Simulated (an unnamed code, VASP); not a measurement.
**One calculation of BaTe, two programs**

Contents of POSCAR:

```
BaTe
1.0
   -0.1893809527      3.4843013552      3.4843013552
    3.4843013552     -0.1893809527      3.4843013552
    3.4843013552      3.4843013552     -0.1893809527
Ba Te
1 1
Direct
    0.0000000000      0.0000000000      0.0000000000
    0.5000000000      0.5000000000      0.5000000000
```

File INCAR.step1:

```
ALGO     = Normal         # electronic algorithm
EDIFF    = 1E-5           # SCF threshold, eV
ENCUT    = 520            # plane-wave cutoff, eV
GGA      = PE             # functional
ISIF     = 2              # what is computed and relaxed
ISMEAR   = 0              # smearing method
LASPH    = T              # aspherical terms in the spheres
LREAL    = F              # projectors in reciprocal space
LWAVE    = T              # write WAVECAR
NBANDS   = 15             # bands
NELM     = 60             # most SCF steps
PREC     = Accurate       # precision mode
SIGMA    = 0.01           # smearing width, eV
```

INCAR.step2

```
ALGO     = Normal         # electronic algorithm
EDIFF    = 1E-6           # SCF threshold, eV
ENCUT    = 520            # plane-wave cutoff, eV
GGA      = PE             # functional
HFSCREEN = 0.2079         # screening, 1/A
ISIF     = 2              # what is computed and relaxed
ISMEAR   = 0              # smearing method
ISTART   = 1            
LASPH    = T              # aspherical terms in the spheres
LCHARG   = T              # write CHGCAR
LELF     = T              # ELF
LHFCALC  = T              # exact exchange
LREAL    = F              # projectors in reciprocal space
LVHAR    = T            
LWAVE    = F              # write WAVECAR
NBANDS   = 15             # bands
NELM     = 60             # most SCF steps
PREC     = Accurate       # precision mode
PRECFOCK = Normal       
SIGMA    = 0.01           # smearing width, eV
```

The input KPOINTS:

```
k-points
0
Gamma
  4 4 4
```

Input for the unnamed code:

```yaml
crystal:
  lattice:
    - [-0.1893809527, 3.4843013552, 3.4843013552]
    - [3.4843013552, -0.1893809527, 3.4843013552]
    - [3.4843013552, 3.4843013552, -0.1893809527]
  atoms:
    - { symbol: Ba, position: [0.0, 0.0, 0.0] }
    - { symbol: Te, position: [0.5, 0.5, 0.5] }
kpoints:
  mp_grid: { grid: [4, 4, 4] }
  band_path:
    path:
      - [0.0, 0.0, 0.0]
      - [0.5, 0.0, 0.5]
      - [0.625, 0.25, 0.625]
      - [0.375, 0.375, 0.75]
      - [0.5, 0.5, 0.5]
      - [0.5, 0.25, 0.75]
      - [0.0, 0.5, 0.5]
    npoints: 1
hamiltonian:
  xc: hse06
scf:
  occupations: { method: fixed }
  n_extra_bands: 4
output:
  forces: true
  stress: true
  eigenvalues: true
  write_density: true
  write_potential: true
  elf: true
  volumetric_format: npy
```

Change from the starting cell: epitaxial_111 strain +4.0%.

Alike in both runs: task single point; functional HSE06; k mesh 4 × 4 × 4; no spin polarisation.

|  | VASP | unnamed code |
| --- | --- | --- |
| version | VASP 6.6.1 | unnamed code |
| potentials or method | VASP PAW PBE potentials, release 64 (Ba_sv, Te) | plane waves, PAW |
| plane-wave cutoff (eV) | 520 | 420 |
| occupations | gaussian, width 0.01 eV | fixed |
| valence electrons in the cell | 16 | 26 |

|  | VASP | unnamed code | unnamed code less VASP |
| --- | --- | --- | --- |
| gap on the k mesh at the Fermi level (eV) | 2.18 | 2.23 | +0.044 |
| pressure (GPa) | -1.1 | -1.3 | -0.17 |
| traceless stress, the component that is largest in VASP (GPa) | 0.58 | 0.58 | 0.000 |

VASP's potentials hold 16 valence electrons a cell and the unnamed code's 26, so a difference there can come from the potentials and not from the codes. The unnamed code's warnings: stress exchange threshold loose, stress scf threshold loose.

Spin-orbit coupling is off throughout.

Time and hardware:

- unnamed code: 49 s of wall time on 4 threads of an Arm Neoverse N1, started by `dft run input.yaml --threads 4 --pin off --max-ram 4608MiB --backend cpu --events-out ev --progress --plain --runs-dir out`.

Each run was timed once on a shared host, so it is rough. A time includes anything else that the run computed. The unnamed code was a development build. These times show the scale of the cost.
